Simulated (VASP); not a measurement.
# Ag (P6_3/mmc) in VASP: single point with r2SCAN

Aim: the single point of Ag with r2SCAN.

Program: VASP 6.6.1. These are calculated values, not measurements. Logs are shortened: lines on timing, memory, paths and dates and some standing lists are left out, and cuts for length are marked.

## Step 1: The cell of the first run

The structure is hexagonal, space group P6_3/mmc (No. 194). The conventional cell has a = 2.904 Å, b = 2.904 Å, c = 5.033 Å, α = 90.00°, β = 90.00°, γ = 120.00°. Ag (site symmetry -6m2) has 12 Ag at 2.90 to 3.02 Å within 3.8 Å.

This isn't the form of Ag at room conditions, which is fcc.

## Step 2: Single point, r2SCAN (strain +0.0600 x Voigt [0, 0, 1, 0, 0, 0])

Contents of POSCAR:

```
Ag
1.0
    2.9036957658      0.0000000000      0.0000000000
   -1.4518478829      2.5146742980      0.0000000000
    0.0000000000      0.0000000000      5.0327171093
Ag
2
Direct
    0.3333333333      0.6666666667      0.2500000000
    0.6666666667      0.3333333333      0.7500000000
```

Contents of INCAR.step1:

```
SYSTEM = Ag
PREC = Accurate ; ENCUT = 520
ISMEAR = 0 ; SIGMA = 0.15
LREAL = .False. ; LASPH = .True.
NELM = 80 ; NBANDS = 18
GGA = PE ; ALGO = Normal
EDIFF = 1E-4 ; LWAVE = .True.
LCHARG = .False.
```

Contents of INCAR.step2:

```
SYSTEM = Ag
PREC = Accurate ; ENCUT = 520
EDIFF = 1E-7 ; ISMEAR = 0
SIGMA = 0.15 ; LREAL = .False.
LASPH = .True. ; NELM = 80
ALGO = Normal ; ISIF = 2
LWAVE = .False. ; LCHARG = .True.
METAGGA = R2SCAN ; LMIXTAU = .True.
LELF = .True. ; LVHAR = .True.
NBANDS = 18 ; ISTART = 1
```

Contents of KPOINTS:

```
regular mesh
0
Gamma
  24 24 14
  0 0 0
```

Potentials or basis: VASP PAW PBE potentials, release 64 (Ag).

Run with:

```console
cat potpaw_PBE.64/Ag/POTCAR > POTCAR
cp INCAR.step1 INCAR
mpirun -np 1 vasp_std > vasp.out
cp INCAR.step2 INCAR
mpirun -np 1 vasp_std > vasp.out
```

OUTCAR:

```text
SYSTEM = Ag
   PREC = Accurate
   ENCUT = 520
   EDIFF = 1E-7
   ISMEAR = 0
   LREAL = .False.
   LASPH = .True.
   NELM = 80
   ISIF = 2
   METAGGA = R2SCAN
   ISTART = 1

 ion  position               nearest neighbor table
   1  0.333  0.667  0.250-   2 3.02   2 3.02   2 3.02   2 3.02   2 3.02   2 3.02
   2  0.667  0.333  0.750-   1 3.02   1 3.02   1 3.02   1 3.02   1 3.02   1 3.02

  LATTYP: Found a hexagonal cell.
 ALAT       =     2.9036957658
 C/A-ratio  =     1.7332108854

  Lattice vectors:

 A1 = (   2.9036957658,   0.0000000000,   0.0000000000)
 A2 = (  -1.4518478829,   2.5146742980,   0.0000000000)
 A3 = (   0.0000000000,   0.0000000000,   5.0327171093)

Analysis of symmetry for initial positions (statically):
=====================================================================
 Subroutine PRICEL returns:
 Original cell was already a primitive cell.

 Routine SETGRP: Setting up the symmetry group for a
 hexagonal supercell.

 Subroutine GETGRP returns: Found 24 space group operations
 (whereof 12 operations were pure point group operations)
 out of a pool of 24 trial point group operations.

The static configuration has the point symmetry D_3d.
 The point group associated with its full space group is D_6h.

Analysis of symmetry for dynamics (positions and initial velocities):
=====================================================================
 Subroutine PRICEL returns:
 Original cell was already a primitive cell.

 Routine SETGRP: Setting up the symmetry group for a
 hexagonal supercell.

 Subroutine GETGRP returns: Found 24 space group operations
 (whereof 12 operations were pure point group operations)
 out of a pool of 24 trial point group operations.

The dynamic configuration has the point symmetry D_3d.
 The point group associated with its full space group is D_6h.

 Subroutine INISYM returns: Found 24 space group operations
 (whereof 12 operations are pure point group operations),
 and found     1 'primitive' translations

----------------------------------------------------------------------------------------

                                     Primitive cell

  volume of cell :      36.7481

  direct lattice vectors                    reciprocal lattice vectors
     2.903695766  0.000000000  0.000000000     0.344388697  0.198832907  0.000000000
    -1.451847883  2.514674298  0.000000000     0.000000000  0.397665813  0.000000000
     0.000000000  0.000000000  5.032717109     0.000000000  0.000000000  0.198699823

  length of vectors
     2.903695766  2.903695766  5.032717109     0.397665813  0.397665813  0.198699823

  position of ions in fractional coordinates (direct lattice)
     0.333333333  0.666666667  0.250000000
     0.666666667  0.333333333  0.750000000

  ion indices of the primitive-cell ions
   primitive index   ion index
                 1           1
                 2           2

----------------------------------------------------------------------------------------

 KPOINTS: regular mesh

Automatic generation of k-mesh.
 Grid dimensions read from file:
 generate k-points for:   24   24   14

 Generating k-lattice:

  Cartesian coordinates                     Fractional coordinates (reciprocal lattice)
     0.014349529  0.008284704  0.000000000     0.041666667  0.000000000  0.000000000
     0.000000000  0.016569409  0.000000000     0.000000000  0.041666667  0.000000000
     0.000000000  0.000000000  0.014192845     0.000000000  0.000000000  0.071428571

  Length of vectors
     0.016569409  0.016569409  0.014192845

  Shift w.r.t. Gamma in fractional coordinates (k-lattice)
     0.000000000  0.000000000  0.000000000

 Subroutine IBZKPT returns following result:
 ===========================================

 Found    488 irreducible k-points:

 Following reciprocal coordinates:
            Coordinates               Weight
  0.000000  0.000000  0.000000      1.000000
  0.041667  0.000000  0.000000      6.000000
  0.083333  0.000000  0.000000      6.000000
  0.125000  0.000000  0.000000      6.000000
  0.166667  0.000000  0.000000      6.000000
  0.208333  0.000000  0.000000      6.000000
[... 16 lines left out ...]
  0.416667  0.041667  0.000000     12.000000
  0.458333  0.041667  0.000000     12.000000
 [... further k-points ...]
   k-points           NKPTS =    488   k-points in BZ     NKDIM =    488   number of bands    NBANDS=     18
   number of dos      NEDOS =    301   number of ions     NIONS =      2
   total plane-waves  NPLWV =  23040
   dimension x,y,z NGX =    24 NGY =   24 NGZ =   40
   dimension x,y,z NGXF=    48 NGYF=   48 NGZF=   80
   ions per type =               2
   NGX,Y,Z   is equivalent  to a cutoff of  13.74, 13.74, 13.21 a.u.
   NGXF,Y,Z  is equivalent  to a cutoff of  27.48, 27.48, 26.43 a.u.
 SYSTEM =  Ag
   PREC   = accura    normal or accurate (medium, high low for compatibility)
   ISTART =      1    job   : 0-new  1-cont  2-samecut
   ICHARG =      0    charge: 1-file 2-atom 10-const
   ISPIN  =      1    spin polarized calculation?
   LNONCOLLINEAR =      F non collinear calculations
   LSORBIT =      F    spin-orbit coupling
   LASPH  =      T    aspherical Exc in radial PAW
   ENCUT  =  520.0 eV  38.22 Ry    6.18 a.u.   5.40  5.40  9.36*2*pi/ulx,y,z
   NELM   =     80;   NELMIN=  2; NELMDL=  0     # of ELM steps
   EDIFF  = 0.1E-06   stopping-criterion for ELM
   LREAL  =      F    real-space projection
   EDIFFG = 0.1E-05   stopping-criterion for IOM
   NSW    =      0    number of steps for IOM
   IBRION =     -1    ionic relax: 0-MD 1-quasi-New 2-CG
   NFREE  =      0    steps in history (QN), initial steepest desc. (CG)
   ISIF   =      2    stress and relaxation
   ISYM   =      2    0-nonsym 1-usesym 2-fastsym
   POTIM  = 0.5000    time-step for ionic-motion
   TEBEG  =    0.0;   TEEND  =   0.0 temperature during run
   PSTRESS=    0.0 pullay stress
   NELECT =      22.0000    total number of electrons
   NUPDOWN=      -1.0000    fix difference up-down
   EMIN   =  10.00;   EMAX   =-10.00  energy-range for DOS
   EFERMI =   0.00;   METHOD = LEGACY
   ISMEAR =     0;   SIGMA  =   0.15  broadening in eV -4-tet -1-fermi 0-gaus
   EFERMI_NEDOS =   21; number of points for ismear=-14 and -15
   IALGO  =     38    algorithm
   IMIX   =      4    mixing-type and parameters
     AMIX     =   0.40;   BMIX     =  1.00
     AMIX_MAG =   1.60;   BMIX_MAG =  1.00
  volume/ion in A,a.u.               =      18.37       123.99
  Fermi-wavevector in a.u.,A,eV,Ry     =   1.379761  2.607371 25.901969  1.903741
  Thomas-Fermi vector in A             =   2.504701
   LORBIT       =      0    0 simple, 1 ext, 2 COOP (PROOUT), +10 PAW based schemes
   METAGGA = R2SCAN    functional components
   LHFCALC =     F    Hartree Fock is set to
   AEXX    =    0.0000 exact exchange contribution
   IVDW    =     0    specifies the selected vdW correction
   LEPSILON=     F    determine dielectric tensor
   LRPA    =     F    only Hartree local field effects (RPA)
 non-spin polarized calculation
 Gauss-broadening in eV      SIGMA  =   0.15
  energy-cutoff  :      520.00
  volume of cell :       36.75
 maximum number of plane-waves:      1021
 NGX is ok and might be reduce to    24

 number of electron      21.9999997 magnetization

 Free energy of the ion-electron system (eV)
  ---------------------------------------------------
  ext. energy  EPLUGINS =         0.00000000
  ---------------------------------------------------
  free energy    TOTEN  =       -42.66038454 eV

  energy without entropy =      -42.65429618  energy(sigma->0) =      -42.65734036

 E-fermi :   7.4775     XC(G=0): -12.4504

 val. band max:        7.4773627557   @ k =   0.3333   0.1667   0.2857
 cond. band min:       7.4934938695   @ k =   0.4167   0.0417   0.4286
 fundamental gap:      0.0161311138
 Fermi energy:         7.4775237654

 k-point     1 :       0.0000    0.0000    0.0000
  band No.  band energies     occupation
      1       0.0364      2.00000
      2       1.1053      2.00000
      3       2.3377      2.00000
      4       2.6221      2.00000
      5       2.6221      2.00000
      6       2.7882      2.00000
[... 10 lines left out ...]
     17      26.5080      0.00000
     18      26.5080      0.00000

 k-point     2 :       0.0417    0.0000    0.0000
  band No.  band energies     occupation
      1       0.0864      2.00000
      2       1.1356      2.00000
      3       2.3393      2.00000
      4       2.6194      2.00000
      5       2.6474      2.00000
      6       2.7766      2.00000
[... 10 lines left out ...]
     17      26.0436      0.00000
     18      26.5161      0.00000

 k-point     3 :       0.0833    0.0000    0.0000
  band No.  band energies     occupation
      1       0.2338      2.00000
      2       1.2222      2.00000
      3       2.3348      2.00000
      4       2.6214      2.00000
      5       2.7222      2.00000
      6       2.7490      2.00000
[... 10 lines left out ...]
     17      25.1594      0.00000
     18      26.7301      0.00000

 k-point     4 :       0.1250    0.0000    0.0000
  band No.  band energies     occupation
      1       0.4695      2.00000
      2       1.3496      2.00000
      3       2.3109      2.00000
      4       2.6244      2.00000
      5       2.7483      2.00000
      6       2.8433      2.00000
[... 375 lines left out ...]
      4       2.7513      2.00000
      5       2.8484      2.00000
      6       2.8840      2.00000
[... 10 lines left out ...]
     17      19.0815      0.00000
     18      23.9520      0.00000

 k-point    23 :       0.4167    0.0417    0.0000
  band No.  band energies     occupation
      1       1.1987      2.00000
      2       1.5072      2.00000
      3       1.5862      2.00000
      4       2.7303      2.00000
      5       2.7896      2.00000
      6       2.9531      2.00000
[... 10 lines left out ...]
     17      18.7587      0.00000
     18      23.7418      0.00000

 k-point    24 :       0.4583    0.0417    0.0000
  band No.  band energies     occupation
      1       1.1678      2.00000
      2       1.4868      2.00000
      3       1.5406      2.00000
      4       2.7291      2.00000
      5       2.7501      2.00000
      6       2.9894      2.00000
[... 10 lines left out ...]
     17      18.5972      0.00000
     18      23.6355      0.00000

 [... further k-points ...]

------------------------ aborting loop because EDIFF is reached ----------------------------------------

  FORCE on cell =-STRESS in cart. coord.  units (eV):
  Direction    XX          YY          ZZ          XY          YZ          ZX
  --------------------------------------------------------------------------------------
  -------------------------------------------------------------------------------------
  Total       -0.7727837     -0.7727837     -1.7012881     -0.0000000      0.0000000      0.0000000
  in kB      -33.6924952    -33.6924952    -74.1742366     -0.0000000      0.0000000      0.0000000
  external PRESSURE =     -47.1864090 kB  Pullay stress =       0.0000000 kB

 VOLUME and BASIS-vectors are now :
 -----------------------------------------------------------------------------
  energy-cutoff  :      520.00
  volume of cell :       36.75
      direct lattice vectors                 reciprocal lattice vectors
     2.903695766  0.000000000  0.000000000     0.344388697  0.198832907  0.000000000
    -1.451847883  2.514674298  0.000000000     0.000000000  0.397665813  0.000000000
     0.000000000  0.000000000  5.032717109     0.000000000  0.000000000  0.198699823

 POSITION                                       TOTAL-FORCE (eV/Angst)
 -----------------------------------------------------------------------------------
     -0.00000      1.67645      1.25818        -0.000000     -0.000000      0.000000
      1.45185      0.83822      3.77454         0.000000      0.000000      0.000000
 -----------------------------------------------------------------------------------
    total drift:                               -0.000000      0.000000     -0.000000

  FREE ENERGIE OF THE ION-ELECTRON SYSTEM (eV)
  ---------------------------------------------------
  free  energy   TOTEN  =       -42.6603845393 eV

  energy  without entropy=      -42.6542961823  energy(sigma->0) =      -42.65734036
```

Wall time 10 min (1 thread of Intel Xeon Platinum 8488C (Sapphire Rapids), shared host); peak memory 0.38 GiB.

Results:

```yaml
Free_energy: -42.6604 eV
Pressure: -4.7 GPa
Band_gap_on_the_k_mesh: zero (bands 11 and 12 overlap by 7.99 eV)
```

Stress tensor (GPa, compression positive):
```
-3.37  0.00  0.00
 0.00 -3.37  0.00
 0.00  0.00 -7.42
```

Caveat: the cell differs from its parent crystal (strain +0.0600 x Voigt [0, 0, 1, 0, 0, 0]); the cell stands under tension; the PAW data sets were made with another functional, which shifts forces and pressure a little.
